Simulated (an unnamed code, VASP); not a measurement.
## GdMn: VASP beside the unnamed code

POSCAR

```
GdMn
1.0
    3.6371248547      0.0000000000      0.0000000000
    0.0000000000      3.6371248547      0.0000000000
    0.0000000000      0.0000000000      3.6371248547
Gd Mn
1 1
Direct
    0.0000000000      0.0000000000      0.0000000000
    0.5000000000      0.5000000000      0.5000000000
```

INCAR.step1

```
SYSTEM = GdMn
PREC = Accurate ; ENCUT = 520
ISMEAR = 0 ; SIGMA = 0.05
LREAL = .False. ; LASPH = .True.
NELM = 150 ; ISPIN = 2
MAGMOM = 7 -3.5 ; LMAXMIX = 6
NBANDS = 26 ; GGA = PE
ALGO = Normal ; EDIFF = 1E-4
LWAVE = .True. ; LCHARG = .False.
```

Contents of INCAR.step2:

```
SYSTEM = GdMn
PREC = Accurate ; ENCUT = 520
EDIFF = 1E-6 ; ISMEAR = 0
SIGMA = 0.05 ; LREAL = .False.
LASPH = .True. ; NELM = 150
ALGO = Normal ; ISIF = 2
LWAVE = .False. ; LCHARG = .False.
ISPIN = 2 ; MAGMOM = 7 -3.5
LORBIT = 11 ; LMAXMIX = 6
METAGGA = R2SCAN ; LMIXTAU = .True.
NBANDS = 26 ; ISTART = 1
```

The input KPOINTS:

```
Automatic mesh
0
Gamma
  10 10 10
  0 0 0
```

Input for the unnamed code:

```yaml
crystal:
  lattice:
    - [3.6371248547, 0.0, 0.0]
    - [0.0, 3.6371248547, 0.0]
    - [0.0, 0.0, 3.6371248547]
  atoms:
    - { symbol: Gd, position: [0.0, 0.0, 0.0], spin: 7.0 }
    - { symbol: Mn, position: [0.5, 0.5, 0.5], spin: -3.5 }
basis:
  ecutwfc: 500
  ecutrho_ratio: 4
kpoints:
  mp_grid: { grid: [10, 10, 10] }
hamiltonian:
  xc: r2scan
scf:
  occupations: { method: gaussian, width: 0.05 }
  mixing: { preconditioner: kerker_dos }
output:
  forces: true
  stress: true
magnetization:
  spin_polarized: true
```

Alike in both runs: task single point; functional r2SCAN; k mesh 10 × 10 × 10; occupations gaussian, width 0.05 eV; collinear spin.

|  | VASP | unnamed code |
| --- | --- | --- |
| version | VASP 6.6.1 | unnamed code |
| potentials or method | VASP PAW PBE potentials, release 64 (Gd, Mn_pv) | scalar-relativistic, plane waves, PAW |
| plane-wave cutoff (eV) | 520 | 500 |
| valence electrons in the cell | 31 | 33 |

```csv
,VASP,unnamed code,unnamed code less VASP
pressure (GPa),0.0,0.0,+0.03
net moment per atom (μB),1.83,1.83,-0.001
size of the moment on the site where the two differ most (μB),7.07,7.39,+0.326
```

VASP's potentials were made for PBE, not for r2SCAN. Site moments also hang on the region over which each program counts them. VASP's potentials hold 31 valence electrons a cell and the unnamed code's 33, so a difference there can come from the potentials and not from the codes. The unnamed code's warnings: stability check not made.

Neither program's run includes spin-orbit coupling.

Cost of the runs:

|  | VASP | unnamed code |
| --- | --- | --- |
| wall time | not given | 8.2 s |
| run on | 1 core | 2 threads |
| processor | Intel Xeon Platinum 8488C (Sapphire Rapids) | Intel Xeon 6975P-C (Granite Rapids) |
| launch command | `mpirun -np 1 vasp_std > vasp.out` | `dft run input.yaml --threads 2 --pin off --max-ram 2662MiB --backend cpu --events-out ev --progress --plain --runs-dir out` |

Each time is that of a single run on a host shared with other jobs, which can slow it. A time includes anything else that the run computed. The unnamed code was a development build.
